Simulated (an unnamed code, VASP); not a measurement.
**One calculation of BeTe, two programs**

```
CELL_PARAMETERS angstrom
0.05230 2.82435 2.82435
2.82435 0.05230 2.82435
2.82435 2.82435 0.05230
ATOMIC_POSITIONS crystal
Be 0.00109 0.00109 0.00109
Te 0.24891 0.24891 0.24891
```

Change from the starting cell: epitaxial_111 strain -2.0%.

Alike in both runs: task single point; functional PBE; k mesh 8 × 8 × 8; occupations fermi-dirac, width 0.02 eV; no spin polarisation.

|  | VASP | unnamed code |
| --- | --- | --- |
| version | VASP 6.6.1 | unnamed code |
| potentials or method | VASP PAW PBE potentials, release 64 (Be, Te) | plane waves, PAW |
| plane-wave cutoff (eV) | 520 | 420 |
| valence electrons in the cell | 8 | 18 |

|  | VASP | unnamed code | unnamed code less VASP |
| --- | --- | --- | --- |
| gap on the k mesh at the Fermi level (eV) | 1.82 | 1.84 | +0.015 |
| pressure (GPa) | 2.4 | 2.2 | -0.16 |
| traceless stress, the component that is largest in VASP (GPa) | -1.00 | -1.00 | +0.004 |
| rms of the force components (eV/Å) | 0.006 | 0.004 | -0.0017 |

Atom by atom the forces differ by 0.002 eV/Å (rms over components). The functional is the same, so the differences come from potentials, cutoffs and numerics. VASP's potentials hold 8 valence electrons a cell and the unnamed code's 18, so a difference there can come from the potentials and not from the codes.

Spin-orbit coupling is off throughout.

Time and hardware:

|  | VASP | unnamed code |
| --- | --- | --- |
| wall time | not given | 1.7 s |
| run on | 1 core | 2 threads |
| processor | Intel Xeon Platinum 8559C (Emerald Rapids) | AMD EPYC 7R13 (Zen 3) |
| launch command | `mpirun -np 1 vasp_std > vasp.out` | `dft run input.yaml --threads 2 --pin off --max-ram 18432MiB --backend cpu --events-out ev --progress --plain --runs-dir out` |

Each time is that of a single run on a shared host, so it is rough. A run may also have computed things that aren't shown. The unnamed code was a development build.
